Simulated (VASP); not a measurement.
# Ge (Fd-3m) in VASP: a series of runs

The runs below take Ge through relaxation of cell and atoms, single point, with RPBE.

Program: VASP 6.6.1. These are calculated values, not measurements. Logs are shortened: lines on timing, memory, paths and dates and some standing lists are left out, and cuts for length are marked.

**The experiment to reproduce.**

“Electronic and optical properties of SixGe1-x-ySny alloys lattice-matched to Ge”, 2021, arxiv:2109.02782 reports, for a bulk crystal of Ge at 300 K: band gap 0.807 eV (direct).

The results are compared with them further down.

**1. The cell of the first run**

It takes space group Fd-3m (No. 227, cubic). The conventional cell has a = 5.816 Å, b = 5.816 Å, c = 5.816 Å, α = 90.00°, β = 90.00°, γ = 90.00°. Within 3.3 Å of Ge (site symmetry -43m) lie 4 Ge at 2.52 Å.

**2. Relaxation of cell and atoms, RPBE**

INCAR reads:

```
SYSTEM = Ge
ALGO = Normal
EDIFF = 1E-7
EDIFFG = -0.002
ENCUT = 500
GGA = RP
GGA_COMPAT = .FALSE.
IBRION = 2
ISIF = 3
ISMEAR = 0
LASPH = .TRUE.
LCHARG = .FALSE.
LREAL = .FALSE.
LWAVE = .FALSE.
NELM = 120
NELMIN = 4
NSW = 100
PREC = Accurate
SIGMA = 0.1
```

KPOINTS reads:

```
k-points
0
G
  10 10 10
  0 0 0
```

POSCAR reads:

```
Ge
1.0
    0.0000000000      2.9081508007      2.9081508007
    2.9081508007      0.0000000000      2.9081508007
    2.9081508007      2.9081508007      0.0000000000
Ge
2
Direct
    0.5000000000      0.5000000000      0.5000000000
    0.7500000000      0.7500000000      0.7500000000
```

Potentials or basis: VASP PAW PBE potentials, release 64 (Ge_d).

The run is started by

```sh
$ cat potpaw_PBE.64/Ge_d/POTCAR > POTCAR
$ mpirun -np 1 vasp_std > vasp.out
```

OUTCAR:

```text
SYSTEM = Ge
   EDIFF = 1E-7
   EDIFFG = -0.002
   ENCUT = 500
   GGA = RP
   IBRION = 2
   ISIF = 3
   ISMEAR = 0
   LASPH = .TRUE.
   LREAL = .FALSE.
   NELM = 120
   NELMIN = 4
   NSW = 100
   PREC = Accurate

 ion  position               nearest neighbor table
   1  0.500  0.500  0.500-   2 2.52   2 2.52   2 2.52   2 2.52
   2  0.750  0.750  0.750-   1 2.52   1 2.52   1 2.52   1 2.52

  LATTYP: Found a face centered cubic cell.
 ALAT       =     5.8163016014

  Lattice vectors:

 A1 = (   0.0000000000,   2.9081508007,   2.9081508007)
 A2 = (   2.9081508007,   0.0000000000,   2.9081508007)
 A3 = (   2.9081508007,   2.9081508007,   0.0000000000)

Analysis of symmetry for initial positions (statically):
=====================================================================
 Subroutine PRICEL returns:
 Original cell was already a primitive cell.

 Routine SETGRP: Setting up the symmetry group for a
 face centered cubic supercell.

 Subroutine GETGRP returns: Found 48 space group operations
 (whereof 24 operations were pure point group operations)
 out of a pool of 48 trial point group operations.

The static configuration has the point symmetry T_d .
 The point group associated with its full space group is O_h .

Analysis of symmetry for dynamics (positions and initial velocities):
=====================================================================
 Subroutine PRICEL returns:
 Original cell was already a primitive cell.

 Routine SETGRP: Setting up the symmetry group for a
 face centered cubic supercell.

 Subroutine GETGRP returns: Found 48 space group operations
 (whereof 24 operations were pure point group operations)
 out of a pool of 48 trial point group operations.

The dynamic configuration has the point symmetry T_d .
 The point group associated with its full space group is O_h .

 Subroutine INISYM returns: Found 48 space group operations
 (whereof 24 operations are pure point group operations),
 and found     1 'primitive' translations

----------------------------------------------------------------------------------------

                                     Primitive cell

  volume of cell :      49.1904

  direct lattice vectors                    reciprocal lattice vectors
     0.000000000  2.908150801  2.908150801    -0.171930561  0.171930561  0.171930561
     2.908150801  0.000000000  2.908150801     0.171930561 -0.171930561  0.171930561
     2.908150801  2.908150801  0.000000000     0.171930561  0.171930561 -0.171930561

  length of vectors
     4.112746304  4.112746304  4.112746304     0.297792468  0.297792468  0.297792468

  position of ions in fractional coordinates (direct lattice)
     0.500000000  0.500000000  0.500000000
     0.750000000  0.750000000  0.750000000

  ion indices of the primitive-cell ions
   primitive index   ion index
                 1           1
                 2           2

----------------------------------------------------------------------------------------

 KPOINTS: k-points

Automatic generation of k-mesh.
 Grid dimensions read from file:
 generate k-points for:   10   10   10

 Generating k-lattice:

  Cartesian coordinates                     Fractional coordinates (reciprocal lattice)
    -0.017193056  0.017193056  0.017193056     0.100000000  0.000000000  0.000000000
     0.017193056 -0.017193056  0.017193056     0.000000000  0.100000000  0.000000000
     0.017193056  0.017193056 -0.017193056     0.000000000  0.000000000  0.100000000

  Length of vectors
     0.029779247  0.029779247  0.029779247

  Shift w.r.t. Gamma in fractional coordinates (k-lattice)
     0.000000000  0.000000000  0.000000000

 Subroutine IBZKPT returns following result:
 ===========================================

 Found     47 irreducible k-points:

 Following reciprocal coordinates:
            Coordinates               Weight
  0.000000  0.000000  0.000000      1.000000
  0.100000  0.000000  0.000000      8.000000
  0.200000  0.000000  0.000000      8.000000
  0.300000  0.000000  0.000000      8.000000
  0.400000  0.000000  0.000000      8.000000
  0.500000  0.000000  0.000000      4.000000
[... 16 lines left out ...]
  0.300000  0.300000  0.000000      6.000000
  0.400000  0.300000  0.000000     24.000000
 [... further k-points ...]
   k-points           NKPTS =     47   k-points in BZ     NKDIM =     47   number of bands    NBANDS=     18
   number of dos      NEDOS =    301   number of ions     NIONS =      2
   total plane-waves  NPLWV =  27000
   dimension x,y,z NGX =    30 NGY =   30 NGZ =   30
   dimension x,y,z NGXF=    60 NGYF=   60 NGZF=   60
   ions per type =               2
   NGX,Y,Z   is equivalent  to a cutoff of  12.13, 12.13, 12.13 a.u.
   NGXF,Y,Z  is equivalent  to a cutoff of  24.25, 24.25, 24.25 a.u.
 SYSTEM =  Ge
   PREC   = accura    normal or accurate (medium, high low for compatibility)
   ISTART =      0    job   : 0-new  1-cont  2-samecut
   ICHARG =      2    charge: 1-file 2-atom 10-const
   ISPIN  =      1    spin polarized calculation?
   LNONCOLLINEAR =      F non collinear calculations
   LSORBIT =      F    spin-orbit coupling
   LASPH  =      T    aspherical Exc in radial PAW
   ENCUT  =  500.0 eV  36.75 Ry    6.06 a.u.   7.50  7.50  7.50*2*pi/ulx,y,z
   NELM   =    120;   NELMIN=  4; NELMDL= -5     # of ELM steps
   EDIFF  = 0.1E-06   stopping-criterion for ELM
   LREAL  =      F    real-space projection
   EDIFFG = -.2E-02   stopping-criterion for IOM
   NSW    =    100    number of steps for IOM
   IBRION =      2    ionic relax: 0-MD 1-quasi-New 2-CG
   NFREE  =      1    steps in history (QN), initial steepest desc. (CG)
   ISIF   =      3    stress and relaxation
   ISYM   =      2    0-nonsym 1-usesym 2-fastsym
   POTIM  = 0.5000    time-step for ionic-motion
   TEBEG  =    0.0;   TEEND  =   0.0 temperature during run
   PSTRESS=    0.0 pullay stress
   NELECT =      28.0000    total number of electrons
   NUPDOWN=      -1.0000    fix difference up-down
   EMIN   =  10.00;   EMAX   =-10.00  energy-range for DOS
   EFERMI =   0.00;   METHOD = LEGACY
   ISMEAR =     0;   SIGMA  =   0.10  broadening in eV -4-tet -1-fermi 0-gaus
   EFERMI_NEDOS =   21; number of points for ismear=-14 and -15
   IALGO  =     38    algorithm
   IMIX   =      4    mixing-type and parameters
     AMIX     =   0.40;   BMIX     =  1.00
     AMIX_MAG =   1.60;   BMIX_MAG =  1.00
  volume/ion in A,a.u.               =      24.60       165.98
  Fermi-wavevector in a.u.,A,eV,Ry     =   1.356752  2.563890 25.045291  1.840777
  Thomas-Fermi vector in A             =   2.483729
   LORBIT       =      0    0 simple, 1 ext, 2 COOP (PROOUT), +10 PAW based schemes
   GGA     = RP    functional components
   LHFCALC =     F    Hartree Fock is set to
   AEXX    =    0.0000 exact exchange contribution
   IVDW    =     0    specifies the selected vdW correction
   LEPSILON=     F    determine dielectric tensor
   LRPA    =     F    only Hartree local field effects (RPA)
 conjugate gradient relaxation of ions
 non-spin polarized calculation
 Gauss-broadening in eV      SIGMA  =   0.10
  energy-cutoff  :      500.00
  volume of cell :       49.19
 maximum number of plane-waves:      1267
 NGX is ok and might be reduce to    30

--------------------------------------- Ionic step        1  -------------------------------------------

 number of electron      27.9999970 magnetization

 Free energy of the ion-electron system (eV)
  ---------------------------------------------------
  ext. energy  EPLUGINS =         0.00000000
  ---------------------------------------------------
  free energy    TOTEN  =        -8.36426932 eV

  energy without entropy =       -8.36382768  energy(sigma->0) =       -8.36404850

------------------------ aborting loop because EDIFF is reached ----------------------------------------

  FORCE on cell =-STRESS in cart. coord.  units (eV):
  Direction    XX          YY          ZZ          XY          YZ          ZX
  --------------------------------------------------------------------------------------
  -------------------------------------------------------------------------------------
  Total       -0.0477879     -0.0477879     -0.0477879      0.0000000      0.0000000     -0.0000000
  in kB       -1.5564966     -1.5564966     -1.5564966      0.0000000      0.0000000     -0.0000000
  external PRESSURE =      -1.5564966 kB  Pullay stress =       0.0000000 kB

 VOLUME and BASIS-vectors are now :
 -----------------------------------------------------------------------------
  energy-cutoff  :      500.00
  volume of cell :       49.19
      direct lattice vectors                 reciprocal lattice vectors
     0.000000000  2.908150801  2.908150801    -0.171930561  0.171930561  0.171930561
     2.908150801  0.000000000  2.908150801     0.171930561 -0.171930561  0.171930561
     2.908150801  2.908150801  0.000000000     0.171930561  0.171930561 -0.171930561
[... 109 lines left out ...]
 POSITION                                       TOTAL-FORCE (eV/Angst)
 -----------------------------------------------------------------------------------
      2.90510      2.90510      2.90510        -0.000000     -0.000000     -0.000000
      4.35765      4.35765      4.35765         0.000000      0.000000      0.000000
 -----------------------------------------------------------------------------------
    total drift:                                0.000000     -0.000000     -0.000000

  FREE ENERGIE OF THE ION-ELECTRON SYSTEM (eV)
  ---------------------------------------------------
  free  energy   TOTEN  =        -8.3643349274 eV

  energy  without entropy=       -8.3639145946  energy(sigma->0) =       -8.36412476

--------------------------------------- Ionic step        5  -------------------------------------------

 number of electron      27.9999969 magnetization

 Free energy of the ion-electron system (eV)
  ---------------------------------------------------
  ext. energy  EPLUGINS =         0.00000000
  ---------------------------------------------------
  free energy    TOTEN  =        -8.36433904 eV

  energy without entropy =       -8.36391778  energy(sigma->0) =       -8.36412841

 E-fermi :   4.3345     XC(G=0):  -9.3660

 val. band max:        4.1502811932   @ k =   0.1000   0.0000   0.0000
 cond. band min:       4.3557993254   @ k =   0.0000   0.0000   0.0000
 fundamental gap:      0.2055181322
 Fermi energy:         4.3344742968

 k-point     1 :       0.0000    0.0000    0.0000
  band No.  band energies     occupation
      1     -20.3888      2.00000
      2     -20.3888      2.00000
      3     -20.3888      2.00000
      4     -20.3589      2.00000
      5     -20.3589      2.00000
      6     -20.1884      2.00000
[... 10 lines left out ...]
     17       6.8841      0.00000
     18       6.8841      0.00000
[... 463 lines left out ...]
 k-point    24 :       0.4000    0.3000    0.0000
  band No.  band energies     occupation
      1     -20.4161      2.00000
      2     -20.4118      2.00000
      3     -20.3745      2.00000
      4     -20.3090      2.00000
      5     -20.2909      2.00000
      6     -20.2738      2.00000
[... 10 lines left out ...]
     17      10.7167      0.00000
     18      11.2280      0.00000

 [... further k-points ...]

------------------------ aborting loop because EDIFF is reached ----------------------------------------

  FORCE on cell =-STRESS in cart. coord.  units (eV):
  Direction    XX          YY          ZZ          XY          YZ          ZX
  --------------------------------------------------------------------------------------
  -------------------------------------------------------------------------------------
  Total        0.0026811      0.0026811      0.0026811      0.0000000      0.0000000      0.0000000
  in kB        0.0875900      0.0875900      0.0875900      0.0000000      0.0000000      0.0000000
  external PRESSURE =       0.0875900 kB  Pullay stress =       0.0000000 kB

 VOLUME and BASIS-vectors are now :
 -----------------------------------------------------------------------------
  energy-cutoff  :      500.00
  volume of cell :       49.04
      direct lattice vectors                 reciprocal lattice vectors
     0.000000000  2.905234718  2.905234718    -0.172103134  0.172103134  0.172103134
     2.905234718  0.000000000  2.905234718     0.172103134 -0.172103134  0.172103134
     2.905234718  2.905234718 -0.000000000     0.172103134  0.172103134 -0.172103134

 POSITION                                       TOTAL-FORCE (eV/Angst)
 -----------------------------------------------------------------------------------
      2.90523      2.90523      2.90523        -0.000000     -0.000000     -0.000000
      4.35785      4.35785      4.35785         0.000000      0.000000      0.000000
 -----------------------------------------------------------------------------------
    total drift:                                0.000000     -0.000000     -0.000000

  FREE ENERGIE OF THE ION-ELECTRON SYSTEM (eV)
  ---------------------------------------------------
  free  energy   TOTEN  =        -8.3643390443 eV

  energy  without entropy=       -8.3639177790  energy(sigma->0) =       -8.36412841

 reached required accuracy - stopping structural energy minimisation
```

Run time: 1.8 min. Hardware: 1 thread of Intel Xeon 8481C, shared host; peak memory 0.19 GiB.

Results:

```yaml
Free_energy: -8.3643 eV
Relaxed_volume: 24.52 Å³/atom
Relaxed_cell: a = 4.109 Å, b = 4.109 Å, c = 4.109 Å, α = 60.00°, β = 60.00°, γ = 60.00°
Space_group_after_relaxing_to_0.1_Å: Fd-3m (No. 227)
Energy_gained_by_relaxing: 0.0 meV/atom
Ionic_steps: 5
Pressure_after_relaxing: 0.0 GPa
Band_gap_on_the_k_mesh: zero (filled and empty bands touch)
```

Final structure:
```
Ge
1.0
     0.00000    2.90523    2.90523
     2.90523    0.00000    2.90523
     2.90523    2.90523    0.00000
Ge
2
Direct
  0.50000 0.50000 0.50000
  0.75000 0.75000 0.75000
```

Caveat: semilocal functionals underestimate gaps, and a narrow one can read as zero; the PAW data sets were made with another functional, which shifts forces and pressure a little.

**3. Single point, RPBE**

INCAR reads:

```
SYSTEM = Ge
PREC = Accurate
ENCUT = 500
EDIFF = 1E-6
ISMEAR = 0
SIGMA = 0.01
LREAL = .FALSE.
LASPH = .TRUE.
NELM = 120
ALGO = Normal
ISIF = 2
LWAVE = .FALSE.
LCHARG = .FALSE.
GGA = RP
NBANDS = 21
GGA_COMPAT = .FALSE.
```

KPOINTS reads:

```
regular mesh
0
G
  10 10 10
  0 0 0
```

POSCAR is that of step 2.

Potentials or basis: VASP PAW PBE potentials, release 64 (Ge_d).

The run is started by

```sh
$ cat potpaw_PBE.64/Ge_d/POTCAR > POTCAR
$ mpirun -np 1 vasp_std > vasp.out
```

Wall time 37 s (1 thread of Intel Xeon (Emerald Rapids), shared host); peak memory 0.18 GiB.

It converged, with:

- Free energy: -8.3640 eV
- Pressure: -0.2 GPa
- Band gap on the k mesh: zero (filled and empty bands touch)

Levels at points of the mesh, in eV from the Fermi level:
```tsv
k point	band 10	band 11	band 12	band 13	band 14	band 15	band 16	band 17	band 18	band 19
(0.00, 0.00, 0.00)	-24.54	-12.14	-0.59	0.00	0.00	0.00	2.52	2.52	2.52	6.45
(0.50, 0.00, 0.00)	-24.51	-10.25	-7.21	-1.29	-1.29	0.03	3.72	3.72	7.24	10.21
(0.50, 0.50, 0.00)	-24.50	-8.56	-8.56	-2.79	-2.79	0.93	0.93	8.89	8.89	10.94
```

Caveat: semilocal functionals underestimate gaps, and a narrow one can read as zero; the PAW data sets were made with another functional, which shifts forces and pressure a little.

**4. Comparison with measurements**

Step 3. Measured gap of Ge: 0.807 eV (direct; 300 K; “Electronic and optical properties of SixGe1-x-ySny alloys lattice-matched to Ge”, 2021, arxiv:2109.02782). This calculation gives 0.00 eV (-0.81 eV). 3 values of this kind are on record (0.666 to 0.807 eV); this one was drawn at random among those near their median. Spin-orbit coupling on Ge is left out. The value is that of RPBE on a finite k mesh, which can miss the band edges, without temperature or zero-point motion. Semilocal functionals fall short of measured gaps as a rule.

The gap in the log of VASP goes by the Fermi energy; the results here count the filled bands.